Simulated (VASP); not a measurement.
## BaTe: single point with r2SCAN

The system is BaTe.

```
CELL_PARAMETERS angstrom
0.00000 3.91416 3.91416
3.91416 0.00000 3.91416
3.91416 3.91416 0.00000
ATOMIC_POSITIONS crystal
Ba 0.00000 0.00000 0.00000
Te 0.25000 0.25000 0.25000
```

| Property | Result |
| --- | --- |
| Program | VASP 6.6.1 |
| Task | single point |
| Functional | r2SCAN |
| Potentials or basis | VASP PAW PBE potentials, release 64 (Ba_sv, Te) |
| Cutoff | 520 eV |
| k mesh | 4 × 4 × 4 |
| Occupations | gaussian, width 0.01 eV |
| Spin | no spin polarisation |
| Dipole correction | no |
| Further INCAR settings | ALGO = Normal; EDIFF = 1e-07; NBANDS = 15 |

* Pressure: 0.2 GPa
* Band gap on the k mesh: 2.95 eV (least direct gap 3.19 eV)

Levels at points of the mesh, in eV from the valence-band top:
```tsv
k point	band 6	band 7	band 8	band 9	band 10	band 11
(0.00, 0.00, 0.00)	-0.43	-0.43	-0.43	2.95	4.60	4.60
(0.50, 0.00, 0.00)	-0.69	-0.24	-0.24	4.36	4.80	4.80
(0.50, 0.50, 0.00)	-0.96	0.00	0.00	3.18	4.37	5.48
```

It took 78 s on 1 thread of Intel(R) Xeon(R) Platinum 8488C (Sapphire Rapids), on a shared host, peak memory 0.28 GiB.

Caveat: the structure was generated, so it needn't be the stable form of BaTe; the PAW data sets were made with another functional, which shifts forces and pressure a little; spin-orbit coupling is left out, which moves the levels of the heavy elements. A k mesh can miss the band edges.
